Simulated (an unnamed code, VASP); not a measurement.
**MgCd2Te3: VASP beside the unnamed code**

```
Mg Cd Te
1.0
     4.30032    0.00000    0.00000
    -2.15016    3.72418    0.00000
     0.00000    0.00000   10.53358
Mg Cd Te
1 2 3
Direct
  0.33333 0.66667 0.66667
  0.00000 0.00000 0.00000
  0.66667 0.33333 0.33333
  0.00000 0.00000 0.75000
  0.33333 0.66667 0.41667
  0.66667 0.33333 0.08333
```

Alike in both runs: task relaxation of cell and atoms; functional PBE; k mesh 6 × 6 × 2; occupations gaussian, width 0.1 eV; no spin polarisation.

|  | VASP | unnamed code |
| --- | --- | --- |
| version | VASP 6.6.1 | unnamed code |
| potentials or method | VASP PAW PBE potentials, release 64 (Mg, Cd, Te), cutoff 600 eV | scalar-relativistic, plane waves, PAW |
| valence electrons in the cell | 44 | 98 |

```tsv
	VASP	unnamed code	unnamed code less VASP
gap on the k mesh at the Fermi level, each at its own relaxed structure (eV)	0.98	1.01	+0.023
relaxed volume (Å³/atom)	35.69	35.46	-0.229
relaxed cell length with the largest relative difference (Å)	11.390	11.363	-0.0271
```

VASP's potentials hold 44 valence electrons a cell and the unnamed code's 98, so a difference there can come from the potentials and not from the codes.

Neither program's run includes spin-orbit coupling. Noted on VASP's run: the volume moved by over 15 %.

Run times:

|  | VASP | unnamed code |
| --- | --- | --- |
| wall time | not given | 127 s |
| run on | 1 core | 1 thread |
| processor | Intel Xeon 6975P-C (Granite Rapids) | Intel Xeon at 2.5 GHz (Skylake/Cascade Lake) |
| launch command | `mpirun -np 1 vasp_std > vasp.out` | `dft run input.yaml --threads 1 --pin off --max-ram 2560MiB --backend cpu --events-out ev --progress --plain --runs-dir out` |

Each time is that of a single run on a shared host, so it is rough. The unnamed code's time covers its whole relaxation, of 5 steps. The unnamed code was a development build.
